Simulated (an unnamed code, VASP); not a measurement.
**In4S3 in VASP and in the unnamed code**

Contents of INCAR:

```
SYSTEM = In4S3
  PREC = Accurate
  ENCUT = 500
  EDIFF = 1E-7
  ISMEAR = 0
  SIGMA = 0.02
  LREAL = .False.
  LASPH = .True.
  NELM = 120
  ALGO = Normal
  ISIF = 3
  LWAVE = .False.
  LCHARG = .False.
  GGA = PE
  IBRION = 2
  NSW = 100
  EDIFFG = -0.01
  GGA_COMPAT = .False.
  NELMIN = 4
```

File KPOINTS:

```
regular mesh
0
Gamma
  12 12 4
  0 0 0
```

The input POSCAR:

```
In4S3
1.0
    3.9052739989      0.0000000000      0.0000000000
   -1.9526369995      3.3820664918      0.0000000000
    0.0000000000      0.0000000000     16.0651712953
In S
4 3
Direct
    0.0000000000      0.0000000000      0.9117821631
    0.0000000000      0.0000000000      0.0882178369
    0.6666666667      0.3333333333      0.6120054925
    0.6666666667      0.3333333333      0.3879945075
    0.3333333333      0.6666666667      0.8378560410
    0.3333333333      0.6666666667      0.1621439590
    0.0000000000      0.0000000000      0.5000000000
```

Input for the unnamed code:

```yaml
crystal:
  lattice:
    - [3.9052739989, 0.0, 0.0]
    - [-1.9526369995, 3.3820664918, 0.0]
    - [0.0, 0.0, 16.0651712953]
  atoms:
    - { symbol: In, position: [0.0, 0.0, 0.9117821631] }
    - { symbol: In, position: [0.0, 0.0, 0.0882178369] }
    - { symbol: In, position: [0.6666666667, 0.3333333333, 0.6120054925] }
    - { symbol: In, position: [0.6666666667, 0.3333333333, 0.3879945075] }
    - { symbol: S, position: [0.3333333333, 0.6666666667, 0.837856041] }
    - { symbol: S, position: [0.3333333333, 0.6666666667, 0.162143959] }
    - { symbol: S, position: [0.0, 0.0, 0.5] }
basis:
  ecutwfc: 420
kpoints:
  mp_grid: { grid: [12, 12, 4] }
hamiltonian:
  xc: pbe
scf:
  occupations: { method: gaussian, width: 0.02 }
output:
  forces: true
  stress: true
  eigenvalues: true
relax:
  adjacent_minimum: "off"
  f_tol: 0.01
  max_steps: 80
  cell: { stress_tol: 0.05 }
```

Alike in both runs: task relaxation of cell and atoms; functional PBE; k mesh 12 × 12 × 4; occupations gaussian, width 0.02 eV; no spin polarisation.

|  | VASP | unnamed code |
| --- | --- | --- |
| version | VASP 6.6.1 | unnamed code |
| potentials or method | VASP PAW PBE potentials, release 64 (In_d, S) | scalar-relativistic, plane waves, PAW |
| plane-wave cutoff (eV) | 500 | 420 |
| valence electrons in the cell | 70 | 70 |

The unnamed code gave:

| Item | Value |
| --- | --- |
| gap on the k mesh at the Fermi level, each at its own relaxed structure (eV) | 0.05 |
| relaxed volume (Å³/atom) | 30.99 |
| relaxed length of the cell vector where the two differ most in proportion (Å) | 16.469 |

Question: Estimate VASP's values.

Answer: gap on the k mesh at the Fermi level, each at its own relaxed structure (eV): 0.08; relaxed volume (Å³/atom): 30.27; relaxed length of the cell vector where the two differ most in proportion (Å): 16.084.

How long it took:

- unnamed code: 179 s of wall time on 1 thread of an Intel Xeon 6975P-C (Granite Rapids), started by `dft run input.yaml --threads 1 --pin off --max-ram 2560MiB --backend cpu --events-out ev --progress --plain --runs-dir out`.

Each run was timed once on a host shared with other jobs, which can slow it. The unnamed code's time covers its whole relaxation, of 9 steps. The unnamed code was a development build.
